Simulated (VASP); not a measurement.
Crystal: LiCl.

```
Li Cl
1.0
     0.00000    2.56500    2.56500
     2.56500    0.00000    2.56500
     2.56500    2.56500    0.00000
Li Cl
1 1
Direct
  0.00000 0.00000 0.00000
  0.50000 0.50000 0.50000
```

| Quantity | Value |
| --- | --- |
| Program | VASP 6.6.1 |
| Task | relaxation of volume and atoms at fixed shape |
| Functional | revPBE |
| Potentials or basis | VASP PAW PBE potentials, release 64 (Li_sv, Cl) |
| Cutoff | 750 eV |
| k mesh | 5 × 5 × 5 |
| Occupations | fermi-dirac, width 0.02 eV |
| Spin | no spin polarisation |

At the start: pressure 2.0 GPa; volume 16.88 Å³/atom.

Question: Where does the relaxation end?

Answer: Over 3 steps the energy falls by 6.4 meV/atom and the volume is 18.05 Å³/atom (+7.0 %); space group Fm-3m (No. 225, to 0.1 Å) before and after.

Step by step:
```csv
step,energy change (eV),largest force (eV/Å),pressure (GPa),volume (Å³)
1,0.0000,0.0000,1.99,33.75
2,-0.0095,0.0000,0.97,34.79
3,-0.0128,0.0000,-0.13,36.10
```

Final structure:
```cif
data_structure
_symmetry_space_group_name_H-M 'P 1'
_symmetry_Int_Tables_number 1
_cell_length_a 3.7098
_cell_length_b 3.7098
_cell_length_c 3.7098
_cell_angle_alpha 60.000
_cell_angle_beta 60.000
_cell_angle_gamma 60.000
_cell_volume 36.10
loop_
_atom_site_label
_atom_site_type_symbol
_atom_site_fract_x
_atom_site_fract_y
_atom_site_fract_z
_atom_site_occupancy
Li1 Li 0.00000 0.00000 0.00000 1
Cl1 Cl 0.50000 0.50000 0.50000 1
```

Caveat: the k points lie up to 0.41 Å⁻¹ apart in the final cell; the PAW data sets were made with another functional, which shifts forces and pressure a little.

Run time: the revPBE cell relaxation behind this (2 atoms in its input) took 6.9 s (wall time) on one MPI rank of AMD EPYC 9R45 (Zen 5). Launch command: `mpirun -np 1 vasp_std > vasp.out`. The host was shared with other jobs, which can slow a run.
